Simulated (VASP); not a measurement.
Cu: single point with r2SCAN

Crystal: Cu.

```xyz
1
Lattice="-1.4428 1.4428 1.3761 1.4428 -1.4428 1.3761 1.4428 1.4428 -1.3761" Properties=species:S:1:pos:R:3 pbc="T T T"
Cu    0.0000    0.0000    0.0000
```

| Property | Result |
| --- | --- |
| Program | VASP 6.6.1 |
| Task | single point |
| Functional | r2SCAN |
| Potentials or basis | VASP PAW PBE potentials, release 64 (Cu) |
| Cutoff | 520 eV |
| k mesh | 20 × 20 × 20 |
| Occupations | fermi-dirac, width 0.1 eV |
| Spin | no spin polarisation |
| Dipole correction | no |
| Further INCAR settings | ALGO = Normal; EDIFF = 1e-07; NBANDS = 12 |

* Pressure: 1.0 GPa
* Band gap on the k mesh: zero (an odd number of electrons rules out a gap without spin polarisation)

Stress tensor (GPa, compression positive):
```
1.07 0.00 0.00
0.00 1.07 0.00
0.00 0.00 0.85
```

Levels at points of the mesh, in eV from the Fermi level:
```
           k point  band 2  band 3  band 4  band 5  band 6  band 7  band 8  band 9  band 10  band 11
(0.00, 0.00, 0.00)   -3.44   -3.24   -3.24   -2.37   -2.17   25.85   25.85   27.17    30.14    30.32
(0.50, 0.00, 0.00)   -4.16   -2.28   -2.06   -1.46   -0.55    4.95   18.12   18.40    22.13    25.42
(0.50, 0.50, 0.00)   -3.91   -2.44   -2.20   -1.49   -0.94    4.40   19.40   19.88    23.37    26.54
(0.50, 0.50, 0.50)   -4.97   -1.67   -1.67   -1.61    8.18    8.18   10.11   13.71    14.43    17.67
```

Run time: 5.2 min on 1 thread of Intel(R) Xeon(R) Platinum 8259CL CPU @ 2.50GHz (Skylake/Cascade Lake) (shared host), peak memory 0.19 GiB.

Caveat: the PAW data sets were made with another functional, which shifts forces and pressure a little.
